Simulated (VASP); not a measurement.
Runs of VASP 6.6.1 on CoO. The structure is that of space group Fm-3m (No. 225), or close to it. The cells are those of the table. 

```tsv
task	level	potentials or basis	cell	cutoff (eV)	gap on the mesh (eV)	pressure (GPa)	moment (μB)
single point	PBEsol+D4	VASP PAW PBE potentials, release 64 (Co_sv, O_h)	a = 3.014 Å, angles 60.0°, 2 atoms	1340	none	(b)	2.95
single point	revPBE	VASP PAW PBE potentials, release 64 (Co_sv, O_h)	a = 2.953 Å, angles 60.0°, 2 atoms	1340	none	13.7	(a)
single point	PBEsol+D4	VASP PAW PBE potentials, release 64 (Co_sv, O_h)	a = 3.034 Å, angles 60.0°, 2 atoms	1340	none	(c)	2.98
single point	revPBE	VASP PAW PBE potentials, release 64 (Co, O)	a = 3.014 Å, angles 60.0°, 2 atoms	600	none	1.9	2.92
relaxation of cell and atoms	revPBE+D3(BJ)	VASP PAW PBE potentials, release 64 (Co_sv, O)	relaxed from a = 3.014 Å, angles 60.0°, 2 atoms	700	none	0.0	2.87
```

Alike in all rows: spin collinear, ferromagnetic start; k mesh 11 × 11 × 11; smearing fermi-dirac 0.05 eV.

Problem. Fill in the values left out.

Solution. (a) 2.80; (b) -13.4; (c) -16.2.

Caveats: the PAW data sets were made with another functional, which shifts forces and pressure a little; a cell with one magnetic atom can't hold antiferromagnetic order, which such compounds often take; semilocal functionals often make such compounds metallic where correlation or magnetic order opens a gap, which also shifts bond lengths; the cell stands under tension (at least some runs); the cell stands under pressure (at least some runs).

A gap of «none» marks levels without a gap at the run's occupations.

The runs don't all hold the same shells in valence.

Wall-clock times with 2 atoms in the input: revPBE single point (2 runs), 28 s to 3 min each; revPBE+D3(BJ) cell relaxation, 2.4 min; PBEsol+D4 single point (2 runs), 2.1 to 3.3 min each. They ran on one MPI rank of various AMD EPYC and Intel Xeon processors. Launch command: `mpirun -np 1 vasp_std > vasp.out`. Each time covers all that its run computed. The hosts were shared with other jobs.
